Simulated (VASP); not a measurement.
# GaAs (zincblende type): single point with LDA

GaAs (zincblende type):

```
CELL_PARAMETERS angstrom
0.00000 2.80174 2.80174
2.80174 0.00000 2.80174
2.80174 2.80174 0.00000
ATOMIC_POSITIONS crystal
Ga 0.00000 0.00000 0.00000
As 0.25000 0.25000 0.25000
```

```
Program                : VASP 6.6.1
Task                   : single point
Functional             : LDA
Potentials or basis    : VASP PAW LDA potentials, release 64 (Ga_d, As)
Cutoff                 : 500 eV
k mesh                 : 13 × 13 × 13
Occupations            : fermi-dirac, width 0.08 eV
Spin                   : no spin polarisation
Dipole correction      : no
Further INCAR settings : ALGO = Normal; EDIFF = 1e-06; NBANDS = 16
```

```yaml
Pressure: 0.3 GPa
Band_gap_on_the_k_mesh: 0.54 eV
```

Levels at points of the mesh, in eV from the valence-band top:
| k point | band 5 | band 6 | band 7 | band 8 | band 9 | band 10 | band 11 | band 12 | band 13 | band 14 |
| --- | --- | --- | --- | --- | --- | --- | --- | --- | --- | --- |
| (0.00, 0.00, 0.00) | -14.89 | -12.96 | 0.00 | 0.00 | 0.00 | 0.54 | 3.68 | 3.68 | 3.68 | 7.43 |

Run time: 110 s on 1 thread of Intel Xeon 8481C, with other jobs on the host, peak memory 0.19 GiB.

Caveat: semilocal functionals underestimate gaps, and a narrow one can read as zero; an odd mesh through Γ misses points on the zone boundary, where band edges can lie.
